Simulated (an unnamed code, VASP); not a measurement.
**One calculation of SrCl2, two programs**

INCAR

```
PREC = Accurate
ENCUT = 520
EDIFF = 1E-6
ISMEAR = 0
SIGMA = 0.01
LREAL = False
LASPH = True
NELM = 100
ALGO = Normal
ISIF = 2
LWAVE = False
LCHARG = True
LDIPOL = True
IDIPOL = 3
DIPOL = 0.5 0.5 0.294
GGA = CA
LELF = True
LVHAR = True
LVACPOTAV = True
NBANDS = 19
```

File KPOINTS:

```
regular mesh
0
Gamma
  6 6 1
```

File POSCAR:

```
SrCl2
1.0
    4.4315685284      0.0000000000      0.0000000000
   -2.2157842642      3.8378509242      0.0000000000
    0.0000000000      0.0000000000     30.6433977160
Sr Cl
1 2
Direct
    0.0000000000      0.0000000000      0.2937011125
    0.3333333333      0.6666666667      0.3391454334
    0.6666666667      0.3333333333      0.2482567916
```

Input for the unnamed code:

```yaml
crystal:
  lattice:
    - [4.4315685284, 0.0, 0.0]
    - [-2.2157842642, 3.8378509242, 0.0]
    - [0.0, 0.0, 30.643397716]
  atoms:
    - { symbol: Sr, position: [0.0, 0.0, 0.2937011125] }
    - { symbol: Cl, position: [0.3333333333, 0.6666666667, 0.3391454334] }
    - { symbol: Cl, position: [0.6666666667, 0.3333333333, 0.2482567916] }
  periodic: [true, true, false]
kpoints:
  mp_grid: { grid: [6, 6, 1] }
  band_path:
    path:
      - [0.0, 0.0, 0.0]
      - [0.5, 0.0, 0.0]
      - [0.3333333333, 0.3333333333, 0.0]
      - [-0.135417, 0.270833, 0.0]
    npoints: 1
hamiltonian:
  xc: lda
scf:
  occupations: { method: fixed }
  n_extra_bands: 4
output:
  forces: true
  stress: true
  eigenvalues: true
  write_density: true
  write_potential: true
  elf: true
  volumetric_format: npy
```

Alike in both runs: task single point; functional LDA; k mesh 6 × 6 × 1; no spin polarisation.

|  | VASP | unnamed code |
| --- | --- | --- |
| version | VASP 6.6.1 | unnamed code |
| potentials or method | VASP PAW LDA potentials, release 64 (Sr_sv, Cl) | plane waves, PAW |
| plane-wave cutoff (eV) | 520 | 420 |
| occupations | gaussian, width 0.01 eV | fixed |
| valence electrons in the cell | 24 | 24 |

VASP gave:

| Item | Value |
| --- | --- |
| gap on the k mesh at the Fermi level (eV) | 5.52 |
| rms of the force components (eV/Å) | 0.140 |

Q: Which values does the unnamed code return?

A: gap on the k mesh at the Fermi level (eV): 5.52; rms of the force components (eV/Å): 0.151.

LDA's correlation is that of Perdew and Zunger in VASP and of Perdew and Wang (1992) in the unnamed code. Atom by atom the forces differ by 0.011 eV/Å (rms over components). The unnamed code's warnings: xc potential rough in thin density.

Cost of the runs:

|  | unnamed code | VASP |
| --- | --- | --- |
| wall time | 3.2 s | not given |
| run on | 2 threads | 1 core |
| processor | AMD EPYC 7R13 (Zen 3) | Intel Xeon 6975P-C (Granite Rapids) |
| launch command | `dft run input.yaml --threads 2 --pin off --max-ram 29491MiB --backend cpu --events-out ev --progress --plain --runs-dir out` | `mpirun -np 1 vasp_std > vasp.out` |

Each time is that of a single run on a shared host, so it is rough. A time includes anything else that the run computed. The unnamed code was a development build. These times show the scale of the cost.
